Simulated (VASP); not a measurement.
# K3Pd (Pm-3m) in VASP: a series of runs, part 2 of 2

VASP 6.6.1. The steps go on from the part before.

### 5 Single point, LDA

This run uses another cell than the first one, of 41.37 Å³/atom.

Contents of INCAR:

```
SYSTEM = K3Pd
PREC     = Accurate       ! precision mode
ENCUT    = 500            ! plane-wave cutoff, eV
EDIFF    = 1E-6           ! SCF threshold, eV
ISMEAR   = -1             ! smearing method
SIGMA    = 0.1            ! smearing width, eV
LREAL    = .FALSE.        ! projectors in reciprocal space
LASPH    = .TRUE.         ! aspherical terms in the spheres
NELM     = 120            ! most SCF steps
ALGO     = Normal         ! electronic algorithm
ISIF     = 2              ! what is computed and relaxed
LWAVE    = .FALSE.        ! write WAVECAR
LCHARG   = .FALSE.        ! write CHGCAR
NBANDS   = 26             ! bands
GGA_COMPAT= .FALSE.
```

Contents of KPOINTS:

```
Automatic mesh
0
G
  4 4 4
  0 0 0
```

Contents of POSCAR:

```
K3Pd
1.0
    5.4900151482      0.0000000000      0.0000000000
    0.0000000000      5.4900151482      0.0000000000
    0.0000000000      0.0000000000      5.4900151482
K Pd
3 1
Direct
    0.5000000000      0.5000000000      0.0000000000
    0.5000000000      0.0000000000      0.5000000000
    0.0000000000      0.5000000000      0.5000000000
    0.0000000000      0.0000000000      0.0000000000
```

Potentials or basis: VASP PAW LDA potentials, release 64 (K_sv, Pd).

Run with:

```bash
cat potpaw_LDA.64/K_sv/POTCAR potpaw_LDA.64/Pd/POTCAR > POTCAR
mpirun -np 1 vasp_std > vasp.out
```

OUTCAR:

```text
SYSTEM = K3Pd
   PREC = Accurate
   ENCUT = 500
   EDIFF = 1E-6
   ISMEAR = -1
   LREAL = .FALSE.
   LASPH = .TRUE.
   NELM = 120
   ISIF = 2

 ion  position               nearest neighbor table
   1  0.500  0.500  0.000-
   2  0.500  0.000  0.500-
   3  0.000  0.500  0.500-
   4  0.000  0.000  0.000-

  LATTYP: Found a simple cubic cell.
 ALAT       =     5.4900151482

  Lattice vectors:

 A1 = (   5.4900151482,   0.0000000000,   0.0000000000)
 A2 = (   0.0000000000,   5.4900151482,   0.0000000000)
 A3 = (   0.0000000000,   0.0000000000,   5.4900151482)

Analysis of symmetry for initial positions (statically):
=====================================================================
 Subroutine PRICEL returns:
 Original cell was already a primitive cell.

 Routine SETGRP: Setting up the symmetry group for a
 simple cubic supercell.

 Subroutine GETGRP returns: Found 48 space group operations
 (whereof 48 operations were pure point group operations)
 out of a pool of 48 trial point group operations.

The static configuration has the point symmetry O_h .

Analysis of symmetry for dynamics (positions and initial velocities):
=====================================================================
 Subroutine PRICEL returns:
 Original cell was already a primitive cell.

 Routine SETGRP: Setting up the symmetry group for a
 simple cubic supercell.

 Subroutine GETGRP returns: Found 48 space group operations
 (whereof 48 operations were pure point group operations)
 out of a pool of 48 trial point group operations.

The dynamic configuration has the point symmetry O_h .

 Subroutine INISYM returns: Found 48 space group operations
 (whereof 48 operations are pure point group operations),
 and found     1 'primitive' translations

----------------------------------------------------------------------------------------

                                     Primitive cell

  volume of cell :     165.4705

  direct lattice vectors                    reciprocal lattice vectors
     5.490015148  0.000000000  0.000000000     0.182148860  0.000000000  0.000000000
     0.000000000  5.490015148  0.000000000     0.000000000  0.182148860  0.000000000
     0.000000000  0.000000000  5.490015148     0.000000000  0.000000000  0.182148860

  length of vectors
     5.490015148  5.490015148  5.490015148     0.182148860  0.182148860  0.182148860

  position of ions in fractional coordinates (direct lattice)
     0.500000000  0.500000000  0.000000000
     0.500000000  0.000000000  0.500000000
     0.000000000  0.500000000  0.500000000
     0.000000000  0.000000000  0.000000000

  ion indices of the primitive-cell ions
   primitive index   ion index
                 1           1
                 2           2
                 3           3
                 4           4

----------------------------------------------------------------------------------------

 KPOINTS: Automatic mesh

Automatic generation of k-mesh.
 Grid dimensions read from file:
 generate k-points for:    4    4    4

 Generating k-lattice:

  Cartesian coordinates                     Fractional coordinates (reciprocal lattice)
     0.045537215  0.000000000  0.000000000     0.250000000  0.000000000  0.000000000
     0.000000000  0.045537215  0.000000000     0.000000000  0.250000000  0.000000000
     0.000000000  0.000000000  0.045537215     0.000000000  0.000000000  0.250000000

  Length of vectors
     0.045537215  0.045537215  0.045537215

  Shift w.r.t. Gamma in fractional coordinates (k-lattice)
     0.000000000  0.000000000  0.000000000

 Subroutine IBZKPT returns following result:
 ===========================================

 Found     10 irreducible k-points:

 Following reciprocal coordinates:
            Coordinates               Weight
  0.000000  0.000000  0.000000      1.000000
  0.250000  0.000000  0.000000      6.000000
  0.500000  0.000000  0.000000      3.000000
  0.250000  0.250000  0.000000     12.000000
  0.500000  0.250000  0.000000     12.000000
  0.500000  0.500000  0.000000      3.000000
  0.250000  0.250000  0.250000      8.000000
  0.500000  0.250000  0.250000     12.000000
  0.500000  0.500000  0.250000      6.000000
  0.500000  0.500000  0.500000      1.000000
   k-points           NKPTS =     10   k-points in BZ     NKDIM =     10   number of bands    NBANDS=     26
   number of dos      NEDOS =    301   number of ions     NIONS =      4
   total plane-waves  NPLWV =  64000
   dimension x,y,z NGX =    40 NGY =   40 NGZ =   40
   dimension x,y,z NGXF=    80 NGYF=   80 NGZF=   80
   ions per type =               3   1
   NGX,Y,Z   is equivalent  to a cutoff of  12.11, 12.11, 12.11 a.u.
   NGXF,Y,Z  is equivalent  to a cutoff of  24.23, 24.23, 24.23 a.u.
 SYSTEM =  K3Pd
   PREC   = accura    normal or accurate (medium, high low for compatibility)
   ISTART =      0    job   : 0-new  1-cont  2-samecut
   ICHARG =      2    charge: 1-file 2-atom 10-const
   ISPIN  =      1    spin polarized calculation?
   LNONCOLLINEAR =      F non collinear calculations
   LSORBIT =      F    spin-orbit coupling
   LASPH  =      T    aspherical Exc in radial PAW
   ENCUT  =  500.0 eV  36.75 Ry    6.06 a.u.  10.01 10.01 10.01*2*pi/ulx,y,z
   NELM   =    120;   NELMIN=  2; NELMDL= -5     # of ELM steps
   EDIFF  = 0.1E-05   stopping-criterion for ELM
   LREAL  =      F    real-space projection
   EDIFFG = 0.1E-04   stopping-criterion for IOM
   NSW    =      0    number of steps for IOM
   IBRION =     -1    ionic relax: 0-MD 1-quasi-New 2-CG
   NFREE  =      0    steps in history (QN), initial steepest desc. (CG)
   ISIF   =      2    stress and relaxation
   ISYM   =      2    0-nonsym 1-usesym 2-fastsym
   POTIM  = 0.5000    time-step for ionic-motion
   TEBEG  =    0.0;   TEEND  =   0.0 temperature during run
   PSTRESS=    0.0 pullay stress
   NELECT =      37.0000    total number of electrons
   NUPDOWN=      -1.0000    fix difference up-down
   EMIN   =  10.00;   EMAX   =-10.00  energy-range for DOS
   EFERMI =   0.00;   METHOD = LEGACY
   ISMEAR =    -1;   SIGMA  =   0.10  broadening in eV -4-tet -1-fermi 0-gaus
   EFERMI_NEDOS =   21; number of points for ismear=-14 and -15
   IALGO  =     38    algorithm
   IMIX   =      4    mixing-type and parameters
     AMIX     =   0.40;   BMIX     =  1.00
     AMIX_MAG =   1.60;   BMIX_MAG =  1.00
  volume/ion in A,a.u.               =      41.37       279.16
  Fermi-wavevector in a.u.,A,eV,Ry     =   0.993654  1.877734 13.433689  0.987348
  Thomas-Fermi vector in A             =   2.125551
   LORBIT       =      0    0 simple, 1 ext, 2 COOP (PROOUT), +10 PAW based schemes
   GGA     = CA    functional components
   LHFCALC =     F    Hartree Fock is set to
   AEXX    =    0.0000 exact exchange contribution
   IVDW    =     0    specifies the selected vdW correction
   LEPSILON=     F    determine dielectric tensor
   LRPA    =     F    only Hartree local field effects (RPA)
 non-spin polarized calculation
  energy-cutoff  :      500.00
  volume of cell :      165.47
 maximum number of plane-waves:      4224
   NGX = 21   NGY = 21   NGZ = 21

 number of electron      37.0000013 magnetization

 Free energy of the ion-electron system (eV)
  ---------------------------------------------------
  ext. energy  EPLUGINS =         0.00000000
  ---------------------------------------------------
  free energy    TOTEN  =        -8.80370618 eV

  energy without entropy =       -8.74027619  energy(sigma->0) =       -8.77199119

 E-fermi :   0.8578     XC(G=0):  -7.6293

 val. band max:        0.6590673066   @ k =   0.5000   0.2500   0.2500
 cond. band min:       0.9079281532   @ k =   0.2500   0.0000   0.0000
 fundamental gap:      0.2488608465
 Fermi energy:         0.8577724770

 k-point     1 :       0.0000    0.0000    0.0000
  band No.  band energies     occupation
      1     -30.5041      2.00000
      2     -30.4540      2.00000
      3     -30.4540      2.00000
      4     -14.3946      2.00000
      5     -14.3946      2.00000
      6     -14.3946      2.00000
[... 18 lines left out ...]
     25       4.1635      0.00000
     26       4.1635      0.00000
[... 238 lines left out ...]
      4     -14.5662      2.00000
      5     -14.2861      2.00000
      6     -14.2861      2.00000
[... 18 lines left out ...]
     25       2.4777      0.00000
     26       5.7806      0.00000

------------------------ aborting loop because EDIFF is reached ----------------------------------------

  FORCE on cell =-STRESS in cart. coord.  units (eV):
  Direction    XX          YY          ZZ          XY          YZ          ZX
  --------------------------------------------------------------------------------------
  -------------------------------------------------------------------------------------
  Total       -1.8788606     -1.8788606     -1.8788606     -0.0000000     -0.0000000      0.0000000
  in kB      -18.1921703    -18.1921703    -18.1921703     -0.0000000     -0.0000000      0.0000000
  external PRESSURE =     -18.1921703 kB  Pullay stress =       0.0000000 kB

 VOLUME and BASIS-vectors are now :
 -----------------------------------------------------------------------------
  energy-cutoff  :      500.00
  volume of cell :      165.47
      direct lattice vectors                 reciprocal lattice vectors
     5.490015148  0.000000000  0.000000000     0.182148860  0.000000000  0.000000000
     0.000000000  5.490015148  0.000000000     0.000000000  0.182148860  0.000000000
     0.000000000  0.000000000  5.490015148     0.000000000  0.000000000  0.182148860

 POSITION                                       TOTAL-FORCE (eV/Angst)
 -----------------------------------------------------------------------------------
      2.74501      2.74501      0.00000         0.000000      0.000000      0.000000
      2.74501      0.00000      2.74501         0.000000      0.000000      0.000000
      0.00000      2.74501      2.74501         0.000000      0.000000      0.000000
      0.00000      0.00000      0.00000         0.000000      0.000000      0.000000
 -----------------------------------------------------------------------------------
    total drift:                               -0.000000     -0.000000     -0.000000

  FREE ENERGIE OF THE ION-ELECTRON SYSTEM (eV)
  ---------------------------------------------------
  free  energy   TOTEN  =        -8.8037061837 eV

  energy  without entropy=       -8.7402761892  energy(sigma->0) =       -8.77199119
```

Wall time 31 s (1 thread of Intel Xeon 8481C, shared host); peak memory 0.21 GiB.

Results:

```
Free energy            : -8.8037 eV
Pressure               : -1.8 GPa
Band gap on the k mesh : zero (an odd number of electrons rules out a gap without spin polarisation)
```

### 6 The runs side by side

```csv
cell,gap on the mesh (eV),pressure (GPa)
"a = 5.305 Å, 4 atoms",none,-1.2
"a = 5.445 Å, 4 atoms",none,-1.7
"a = 5.353 Å, 4 atoms",none,-1.4
"a = 5.490 Å, 4 atoms",none,-1.8
```

Alike in all rows: task single point; level LDA; potentials or basis VASP PAW LDA potentials, release 64 (K_sv, Pd); no spin polarisation; k mesh 4 × 4 × 4; cutoff (eV) 500; smearing fermi-dirac 0.1 eV.

Total energies depend on the potentials used, so only differences within one code and one set of settings carry meaning.

The gap in the log of VASP goes by the Fermi energy; the results here count the filled bands.